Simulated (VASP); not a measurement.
# Nb2WSe6 in VASP: settings compared

Nb2WSe6 is run at these levels: PBEsol, PBE; tasks: single point.

Everything below comes from runs of VASP 6.6.1. Logs are shortened: lines on timing, memory, paths and dates and some standing lists are left out, and cuts for length are marked.

## (1) The cell of the first run

The cell holds a slab with vacuum, 9 atoms: a = 3.396 Å, b = 3.396 Å, c = 31.897 Å, α = 90.00°, β = 90.00°, γ = 120.00°.

## (2) Single point, PBEsol

Input file INCAR:

```
SYSTEM = Nb2WSe6
ALGO = Normal
DIPOL = 0.5 0.5 0.500
EDIFF = 1E-6
ENCUT = 400
GGA = PS
GGA_COMPAT = .FALSE.
IDIPOL = 3
ISIF = 2
ISMEAR = 1
LASPH = .TRUE.
LCHARG = .FALSE.
LDIPOL = .TRUE.
LREAL = .FALSE.
LWAVE = .FALSE.
NBANDS = 48
NELM = 120
NELMDL = -8
PREC = Accurate
SIGMA = 0.05
```

Input file KPOINTS:

```
k-points
0
G
  7 7 1
  0 0 0
```

Input file POSCAR:

```
Nb2WSe6
1.0
    3.3963738573      0.0000000000      0.0000000000
   -1.6981869286      2.9413460412      0.0000000000
    0.0000000000      0.0000000000     31.8967421902
Se Nb W
6 2 1
Direct
    0.6666666700      0.3333333400      0.2351337311
    0.6666666700      0.3333333400      0.3428634537
    0.0000000000      0.0000000000      0.4481573762
    0.0000000000      0.0000000000      0.5518426238
    0.6666666700      0.3333333400      0.6571365463
    0.6666666700      0.3333333400      0.7648662689
    0.0000000000      0.0000000000      0.2889985924
    0.0000000000      0.0000000000      0.7110014076
    0.6666666700      0.3333333400      0.5000000000
```

Potentials or basis: VASP PAW PBE potentials, release 64 (Se, Nb_sv, W_sv).

Started as:

```sh
$ cat potpaw_PBE.64/Se/POTCAR potpaw_PBE.64/Nb_sv/POTCAR potpaw_PBE.64/W_sv/POTCAR > POTCAR
$ mpirun -np 1 vasp_std > vasp.out
```

OUTCAR:

```text
SYSTEM = Nb2WSe6
   EDIFF = 1E-6
   ENCUT = 400
   GGA = PS
   ISIF = 2
   ISMEAR = 1
   LASPH = .TRUE.
   LREAL = .FALSE.
   NELM = 120
   NELMDL = -8
   PREC = Accurate

 ion  position               nearest neighbor table
   1  0.667  0.333  0.235-   7 2.61   7 2.61   7 2.61
   2  0.667  0.333  0.343-   7 2.61   7 2.61   7 2.61
   3  0.000  0.000  0.448-   9 2.57   9 2.57   9 2.57
   4  0.000  0.000  0.552-   9 2.57   9 2.57   9 2.57
   5  0.667  0.333  0.657-   8 2.61   8 2.61   8 2.61
   6  0.667  0.333  0.765-   8 2.61   8 2.61   8 2.61
   7  0.000  0.000  0.289-   1 2.61   2 2.61   1 2.61   2 2.61   1 2.61   2 2.61
   8  0.000  0.000  0.711-   5 2.61   6 2.61   5 2.61   6 2.61   5 2.61   6 2.61
   9  0.667  0.333  0.500-   3 2.57   4 2.57   3 2.57   4 2.57   3 2.57   4 2.57

  LATTYP: Found a hexagonal cell.
 ALAT       =     3.3963738573
 C/A-ratio  =     9.3914108194

  Lattice vectors:

 A1 = (   3.3963738573,   0.0000000000,   0.0000000000)
 A2 = (  -1.6981869286,   2.9413460412,   0.0000000000)
 A3 = (   0.0000000000,   0.0000000000,  31.8967421902)

Analysis of symmetry for initial positions (statically):
=====================================================================
 Subroutine PRICEL returns:
 Original cell was already a primitive cell.

 Routine SETGRP: Setting up the symmetry group for a
 hexagonal supercell.

 Subroutine GETGRP returns: Found 12 space group operations
 (whereof 12 operations were pure point group operations)
 out of a pool of 24 trial point group operations.

The static configuration has the point symmetry D_3h.

Analysis of symmetry for dynamics (positions and initial velocities):
=====================================================================
 Subroutine PRICEL returns:
 Original cell was already a primitive cell.

 Routine SETGRP: Setting up the symmetry group for a
 hexagonal supercell.

 Subroutine GETGRP returns: Found 12 space group operations
 (whereof 12 operations were pure point group operations)
 out of a pool of 24 trial point group operations.

The dynamic configuration has the point symmetry D_3h.

 Subroutine INISYM returns: Found 12 space group operations
 (whereof 12 operations are pure point group operations),
 and found     1 'primitive' translations

----------------------------------------------------------------------------------------

                                     Primitive cell

  volume of cell :     318.6456

  direct lattice vectors                    reciprocal lattice vectors
     3.396373857  0.000000000  0.000000000     0.294431662  0.169990199  0.000000000
    -1.698186929  2.941346041  0.000000000     0.000000000  0.339980399  0.000000000
     0.000000000  0.000000000 31.896742190     0.000000000  0.000000000  0.031351164

  length of vectors
     3.396373857  3.396373857 31.896742190     0.339980399  0.339980399  0.031351164

  position of ions in fractional coordinates (direct lattice)
     0.666666670  0.333333340  0.235133731
     0.666666670  0.333333340  0.342863454
     0.000000000  0.000000000  0.448157376
     0.000000000  0.000000000  0.551842624
     0.666666670  0.333333340  0.657136546
     0.666666670  0.333333340  0.764866269
     0.000000000  0.000000000  0.288998592
     0.000000000  0.000000000  0.711001408
     0.666666670  0.333333340  0.500000000

  ion indices of the primitive-cell ions
   primitive index   ion index
                 1           1
                 2           2
                 3           3
                 4           4
                 5           5
                 6           6
                 7           7
                 8           8
                 9           9

----------------------------------------------------------------------------------------

 KPOINTS: k-points

Automatic generation of k-mesh.
 Grid dimensions read from file:
 generate k-points for:    7    7    1

 Generating k-lattice:

  Cartesian coordinates                     Fractional coordinates (reciprocal lattice)
     0.042061666  0.024284314  0.000000000     0.142857143  0.000000000  0.000000000
     0.000000000  0.048568628  0.000000000     0.000000000  0.142857143  0.000000000
     0.000000000  0.000000000  0.031351164     0.000000000  0.000000000  1.000000000

  Length of vectors
     0.048568628  0.048568628  0.031351164

  Shift w.r.t. Gamma in fractional coordinates (k-lattice)
     0.000000000  0.000000000  0.000000000

 Subroutine IBZKPT returns following result:
 ===========================================

 Found      8 irreducible k-points:

 Following reciprocal coordinates:
            Coordinates               Weight
  0.000000  0.000000  0.000000      1.000000
  0.142857 -0.000000  0.000000      6.000000
  0.285714 -0.000000  0.000000      6.000000
  0.428571 -0.000000  0.000000      6.000000
  0.142857  0.142857  0.000000      6.000000
  0.285714  0.142857  0.000000     12.000000
  0.428571  0.142857  0.000000      6.000000
  0.285714  0.285714  0.000000      6.000000
   k-points           NKPTS =      8   k-points in BZ     NKDIM =      8   number of bands    NBANDS=     48
   number of dos      NEDOS =    301   number of ions     NIONS =      9
   total plane-waves  NPLWV = 120960
   dimension x,y,z NGX =    24 NGY =   24 NGZ =  210
   dimension x,y,z NGXF=    48 NGYF=   48 NGZF=  420
   ions per type =               6   2   1
   NGX,Y,Z   is equivalent  to a cutoff of  11.75, 11.75, 10.95 a.u.
   NGXF,Y,Z  is equivalent  to a cutoff of  23.50, 23.50, 21.89 a.u.
 SYSTEM =  Nb2WSe6
   PREC   = accura    normal or accurate (medium, high low for compatibility)
   ISTART =      0    job   : 0-new  1-cont  2-samecut
   ICHARG =      2    charge: 1-file 2-atom 10-const
   ISPIN  =      1    spin polarized calculation?
   LNONCOLLINEAR =      F non collinear calculations
   LSORBIT =      F    spin-orbit coupling
   LASPH  =      T    aspherical Exc in radial PAW
   ENCUT  =  400.0 eV  29.40 Ry    5.42 a.u.   5.54  5.54 52.02*2*pi/ulx,y,z
   NELM   =    120;   NELMIN=  2; NELMDL= -8     # of ELM steps
   EDIFF  = 0.1E-05   stopping-criterion for ELM
   LREAL  =      F    real-space projection
   EDIFFG = 0.1E-04   stopping-criterion for IOM
   NSW    =      0    number of steps for IOM
   IBRION =     -1    ionic relax: 0-MD 1-quasi-New 2-CG
   NFREE  =      0    steps in history (QN), initial steepest desc. (CG)
   ISIF   =      2    stress and relaxation
   ISYM   =      2    0-nonsym 1-usesym 2-fastsym
   POTIM  = 0.5000    time-step for ionic-motion
   TEBEG  =    0.0;   TEEND  =   0.0 temperature during run
   PSTRESS=    0.0 pullay stress
   NELECT =      76.0000    total number of electrons
   NUPDOWN=      -1.0000    fix difference up-down
   EMIN   =  10.00;   EMAX   =-10.00  energy-range for DOS
   EFERMI =   0.00;   METHOD = LEGACY
   ISMEAR =     1;   SIGMA  =   0.05  broadening in eV -4-tet -1-fermi 0-gaus
   EFERMI_NEDOS =   21; number of points for ismear=-14 and -15
   IALGO  =     38    algorithm
   IMIX   =      4    mixing-type and parameters
     AMIX     =   0.40;   BMIX     =  1.00
     AMIX_MAG =   1.60;   BMIX_MAG =  1.00
  volume/ion in A,a.u.               =      35.41       238.93
  Fermi-wavevector in a.u.,A,eV,Ry     =   1.015259  1.918561 14.024208  1.030750
  Thomas-Fermi vector in A             =   2.148534
   LORBIT       =      0    0 simple, 1 ext, 2 COOP (PROOUT), +10 PAW based schemes
   GGA     = PS    functional components
   LHFCALC =     F    Hartree Fock is set to
   AEXX    =    0.0000 exact exchange contribution
   IVDW    =     0    specifies the selected vdW correction
   LEPSILON=     F    determine dielectric tensor
   LRPA    =     F    only Hartree local field effects (RPA)
 non-spin polarized calculation
 Methfessel and Paxton  Order N= 1 SIGMA  =   0.05
  energy-cutoff  :      400.00
  volume of cell :      318.65
 maximum number of plane-waves:      5877
 NGX is ok and might be reduce to    24
   NGX = 11   NGY = 11   NGZ =105

 dipolmoment           0.000000      0.000000      0.000000 electrons x Angstroem

 number of electron      76.0000004 magnetization

 dipolmoment           0.000000      0.000000     -0.000000 electrons x Angstroem

 Free energy of the ion-electron system (eV)
  ---------------------------------------------------
  ext. energy  EPLUGINS =         0.00000000
  ---------------------------------------------------
  free energy    TOTEN  =       -65.64365426 eV

  energy without entropy =      -65.63560201  energy(sigma->0) =      -65.64097017

 E-fermi :   1.0850     XC(G=0):  -6.8042

 val. band max:        1.0787786148   @ k =   0.2857   0.1429   0.0000
 cond. band min:       1.3283508023   @ k =   0.4286   0.1429   0.0000
 fundamental gap:      0.2495721875
 Fermi energy:         1.0849537170

 k-point     1 :       0.0000    0.0000    0.0000
  band No.  band energies     occupation
      1     -73.0362      2.00000
      2     -53.6606      2.00000
      3     -53.6606      2.00000
      4     -37.2102      2.00000
      5     -37.1630      2.00000
      6     -37.1630      2.00000
[... 40 lines left out ...]
     47       4.2723      0.00000
     48       4.3725      0.00000

 k-point     2 :       0.1429   -0.0000    0.0000
  band No.  band energies     occupation
      1     -73.0350      2.00000
      2     -53.6554      2.00000
      3     -53.6554      2.00000
      4     -37.2044      2.00000
      5     -37.1942      2.00000
      6     -37.1704      2.00000
[... 298 lines left out ...]
 k-point     8 :       0.2857    0.2857    0.0000
  band No.  band energies     occupation
      1     -73.0293      2.00000
      2     -53.6302      2.00000
      3     -53.6302      2.00000
      4     -37.2960      2.00000
      5     -37.2505      2.00000
      6     -37.1764      2.00000
[... 40 lines left out ...]
     47       4.6413      0.00000
     48       4.6706      0.00000

------------------------ aborting loop because EDIFF is reached ----------------------------------------

 vacuum level on the upper side and lower side of the slab       (xc-potential included)        -0.158        -0.158

  FORCE on cell =-STRESS in cart. coord.  units (eV):
  Direction    XX          YY          ZZ          XY          YZ          ZX
  --------------------------------------------------------------------------------------
  -------------------------------------------------------------------------------------
  Total       -4.0024370     -4.0024370     -5.2550160     -0.0000000      0.0000000      0.0000000
  in kB      -20.1245949    -20.1245949    -26.4226691     -0.0000000      0.0000000      0.0000000
  external PRESSURE =     -22.2239530 kB  Pullay stress =       0.0000000 kB

 VOLUME and BASIS-vectors are now :
 -----------------------------------------------------------------------------
  energy-cutoff  :      400.00
  volume of cell :      318.65
      direct lattice vectors                 reciprocal lattice vectors
     3.396373857  0.000000000  0.000000000     0.294431662  0.169990199  0.000000000
    -1.698186929  2.941346041  0.000000000     0.000000000  0.339980399  0.000000000
     0.000000000  0.000000000 31.896742190     0.000000000  0.000000000  0.031351164

 POSITION                                       TOTAL-FORCE (eV/Angst)
 -----------------------------------------------------------------------------------
      1.69819      0.98045      7.50000         0.000000      0.000000      0.447593
      1.69819      0.98045     10.93623        -0.000000      0.000000     -0.481748
      0.00000      0.00000     14.29476        -0.000000      0.000000      0.345076
      0.00000      0.00000     17.60198        -0.000000      0.000000     -0.345076
      1.69819      0.98045     20.96052         0.000000     -0.000000      0.481748
      1.69819      0.98045     24.39674         0.000000      0.000000     -0.447593
      0.00000      0.00000      9.21811        -0.000000      0.000000      0.086818
      0.00000      0.00000     22.67863        -0.000000     -0.000000     -0.086818
      1.69819      0.98045     15.94837         0.000000      0.000000      0.000000
 -----------------------------------------------------------------------------------
    total drift:                               -0.000000     -0.000049      0.000000

  FREE ENERGIE OF THE ION-ELECTRON SYSTEM (eV)
  ---------------------------------------------------
  free  energy   TOTEN  =       -65.6436542561 eV

  energy  without entropy=      -65.6356020100  energy(sigma->0) =      -65.64097017

 vacuum level on the upper side and lower side of the slab         6.553         6.553
```

Run time: 3.4 min. Hardware: 1 thread of Intel Xeon (Emerald Rapids), shared host; peak memory 0.39 GiB.

Results:

- Free energy: -65.6437 eV
- Largest force: 0.482 eV/Å
- Band gap on the k mesh: zero (bands 38 and 39 overlap by 0.88 eV)

Forces in eV/Å, atoms in the order of the input:
```
Se   0.000  0.000  0.448
Se   0.000  0.000 -0.482
Se   0.000  0.000  0.345
Se   0.000  0.000 -0.345
Se   0.000  0.000  0.482
Se   0.000  0.000 -0.448
Nb   0.000  0.000  0.087
Nb   0.000  0.000 -0.087
W    0.000  0.000  0.000
```

Caveat: the PAW data sets were made with another functional, which shifts forces and pressure a little; spin-orbit coupling is left out, which moves the levels of the heavy elements.

## (3) Single point, PBE

Input file INCAR:

```
PREC = Accurate ; ENCUT = 400
EDIFF = 1E-6 ; ISMEAR = 0
SIGMA = 0.1 ; LREAL = False
LASPH = True ; NELM = 120
ALGO = Normal ; ISIF = 2
LWAVE = False ; LCHARG = True
GGA = PE ; LELF = True
LVHAR = True ; NBANDS = 48
GGA_COMPAT = False ; NELMDL = -8
```

Input file KPOINTS:

```
regular mesh
0
Gamma
  7 7 1
```

POSCAR is that of step 2.

Potentials or basis: VASP PAW PBE potentials, release 64 (Se, Nb_sv, W_sv).

Started as:

```sh
$ cat potpaw_PBE.64/Se/POTCAR potpaw_PBE.64/Nb_sv/POTCAR potpaw_PBE.64/W_sv/POTCAR > POTCAR
$ mpirun -np 1 vasp_std > vasp.out
```

It took 3.2 min on 1 thread of Intel Xeon 8481C, shared host; peak memory 0.39 GiB.

Results (log left out):

```yaml
Free_energy: -61.1499 eV
Largest_force: 0.238 eV/Å
Band_gap_on_the_k_mesh: zero (bands 38 and 39 overlap by 0.86 eV)
```

Forces on the atoms (eV/Å):
```
Se   0.000  0.000  0.118
Se   0.000  0.000 -0.238
Se   0.000  0.000  0.042
Se   0.000  0.000 -0.042
Se   0.000  0.000  0.238
Se   0.000  0.000 -0.118
Nb   0.000  0.000  0.073
Nb   0.000  0.000 -0.073
W    0.000  0.000  0.000
```

Levels at points of the mesh, in eV from the Fermi level:
```csv
k point,band 34,band 35,band 36,band 37,band 38,band 39,band 40,band 41,band 42,band 43
"(0.00, 0.00, 0.00)",-0.59,-0.59,-0.59,-0.08,0.56,0.60,2.66,2.66,2.87,2.87
```

Caveat: there is no dipole correction, which matters where the two faces differ; spin-orbit coupling is left out, which moves the levels of the heavy elements.

The gap in the log of VASP goes by the Fermi energy; the results here count the filled bands.